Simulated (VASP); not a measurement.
Here is a VASP 6.6.1 calculation.

INCAR

```
SYSTEM = AlN
PREC = Accurate
ENCUT = 600
EDIFF = 1E-6
ISMEAR = 0
SIGMA = 0.1
LREAL = .FALSE.
LASPH = .TRUE.
NELM = 80
ALGO = Normal
ISIF = 3
LWAVE = .FALSE.
LCHARG = .FALSE.
GGA = PE
IBRION = 2
NSW = 90
EDIFFG = -0.04
```

File KPOINTS:

```
Automatic mesh
0
G
  6 6 6
  0 0 0
```

POSCAR

```
AlN
1.0
    2.0821799000      1.2021471300      4.0819962900
   -2.0821799000      1.2021471300      4.0819962900
    0.0000000000     -2.4042942600      4.0819962900
Al N
2 2
Direct
    0.3391568400      0.3391568400      0.3391568400
    0.4781746300      0.4781746300      0.4781746300
    0.6884493600      0.6884493600      0.6884493600
    0.0245620200      0.0245620200      0.0245620200
```

Potentials or basis: VASP PAW PBE potentials, release 64 (Al, N).

The run is started by

```console
$ cat potpaw_PBE.64/Al/POTCAR potpaw_PBE.64/N/POTCAR > POTCAR
$ mpirun -np 1 vasp_std > vasp.out
```

Task: What does it give for the space group after relaxing (to 0.1 Å)?

Result: R3m (No. 160).

Task: Estimate the band gap on the k mesh.

Result: 2.80 eV (least direct gap 3.20 eV).

The path:
| step | energy change (eV) | largest force (eV/Å) | pressure (GPa) | volume (Å³) |
| --- | --- | --- | --- | --- |
| 1 | 0.0000 | 21.8427 | 11.43 | 61.31 |
| 3 | -3.5067 | 3.9272 | 0.42 | 67.17 |
| 5 | -5.5902 | 2.4401 | -15.55 | 64.50 |
| 7 | -5.8699 | 2.0050 | -16.47 | 63.24 |
| 9 | -6.9800 | 1.6328 | -3.86 | 51.80 |
| 11 | -7.2179 | 1.3306 | 3.74 | 49.46 |
| 13 | -7.5799 | 3.2524 | 12.82 | 50.75 |
| 15 | -7.6768 | 1.9713 | 9.87 | 50.82 |
| 17 | -7.9849 | 2.3958 | 6.29 | 53.89 |
| 19 | -7.9629 | 2.8298 | 5.79 | 54.98 |
| 21 | -8.5063 | 3.0483 | -5.57 | 59.46 |
| 23 | -8.7844 | 3.0523 | -8.69 | 60.35 |
| 25 | -10.7040 | 3.1382 | -11.67 | 55.53 |
| 27 | -11.2281 | 2.1822 | -12.39 | 52.91 |
| 29 | -12.2192 | 12.2798 | 33.80 | 37.83 |
| 31 | -12.5885 | 7.3969 | 14.63 | 40.83 |
| 33 | -14.2321 | 8.2121 | 44.92 | 34.06 |
| 35 | -15.6346 | 2.6540 | 50.39 | 33.73 |
| 37 | -16.1334 | 1.5058 | 30.88 | 35.47 |
| 39 | -16.5391 | 0.9842 | 2.29 | 39.44 |
| 41 | -16.5572 | 0.8472 | 0.93 | 39.75 |
| 43 | -16.5916 | 0.6980 | -1.55 | 40.58 |
| 45 | -16.6250 | 0.0623 | 1.19 | 40.53 |
| 47 | -16.6268 | 0.0458 | 0.37 | 40.77 |
| 49 | -16.6272 | 0.0565 | -0.22 | 40.93 |
| 50 | -16.6273 | 0.0141 | -0.05 | 40.92 |

Caveat: the volume moved by over 15 % at a fixed basis, so the end points are rough. A k mesh can miss the band edges.

The PBE cell relaxation behind this (4 atoms in its input) took 13 min of wall time on one MPI rank of Intel Xeon 6975P-C (Granite Rapids). The host was shared with other jobs.
